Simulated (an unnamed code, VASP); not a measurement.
Two plane-wave programs on BN

Contents of INCAR:

```
ALGO = Normal
EDIFF = 1E-6
ENCUT = 520
GGA = PE
ISIF = 2
ISMEAR = 1
IVDW = 12
LASPH = True
LCHARG = True
LELF = True
LREAL = False
LVHAR = True
LWAVE = False
NBANDS = 16
NELM = 100
PREC = Accurate
SIGMA = 0.05
```

KPOINTS

```
k-points
0
Gamma
  12 12 4
```

Contents of POSCAR:

```
BN
1.0
    2.4477203560      0.0000000000      0.0000000000
   -1.2238601780      2.1703573356      0.0000000000
    0.0000000000      0.0000000000      6.5923998870
B N
2 2
Direct
   -0.0691507274      0.0000000000      0.5000000000
    0.4026039588      0.6666666667      0.0000000000
    0.0689367990      0.0000000000      0.0000000000
    0.5976373354      0.3333333333      0.5000000000
```

Input for the unnamed code:

```yaml
crystal:
  lattice:
    - [2.447720356, 0.0, 0.0]
    - [-1.223860178, 2.1703573356, 0.0]
    - [0.0, 0.0, 6.592399887]
  atoms:
    - { symbol: B, position: [-0.0691507274, 0.0, 0.5] }
    - { symbol: B, position: [0.4026039588, 0.6666666667, 0.0] }
    - { symbol: "N", position: [0.068936799, 0.0, 0.0] }
    - { symbol: "N", position: [0.5976373354, 0.3333333333, 0.5] }
basis:
  ecutwfc: 520.0
kpoints:
  mp_grid: { grid: [12, 12, 4] }
hamiltonian:
  xc: pbe
  dispersion: d3bj
scf:
  occupations: { method: methfessel_paxton, width: 0.05 }
output:
  forces: true
  stress: true
  eigenvalues: true
```

Change from the starting cell: mode 4 frozen in at -0.174 Å, normal strain along x -0.0233.

Alike in both runs: task single point; functional PBE; dispersion D3(BJ); k mesh 12 × 12 × 4; occupations methfessel-paxton of order 1, width 0.05 eV; no spin polarisation.

|  | VASP | unnamed code |
| --- | --- | --- |
| version | VASP 6.6.1 | unnamed code |
| potentials or method | VASP PAW PBE potentials, release 64 (B, N) | scalar-relativistic, plane waves, PAW |
| plane-wave cutoff (eV) | 520 | 520 |
| valence electrons in the cell | 16 | 16 |

```csv
,VASP,unnamed code,unnamed code less VASP
gap on the k mesh at the Fermi level (eV),3.97,3.98,+0.008
least direct gap on the mesh (eV),4.32,4.32,+0.007
pressure (GPa),9.2,9.1,-0.04
"traceless stress, the component that is largest in VASP (GPa)",13.99,13.86,-0.130
rms of the force components (eV/Å),0.198,0.198,-0.0002
```

Atom by atom the forces differ by 0.000 eV/Å (rms over components).

Cost of the runs:

- unnamed code: 11 s of wall time on 1 thread of an Arm Neoverse V1, started by `dft run input.yaml --threads 1 --pin off --max-ram 2048MiB --backend cpu --events-out ev --progress --plain --runs-dir out`.

Each time is that of a single run on a host shared with other jobs, which can slow it. A run may also have computed things that aren't shown. The unnamed code was a development build.
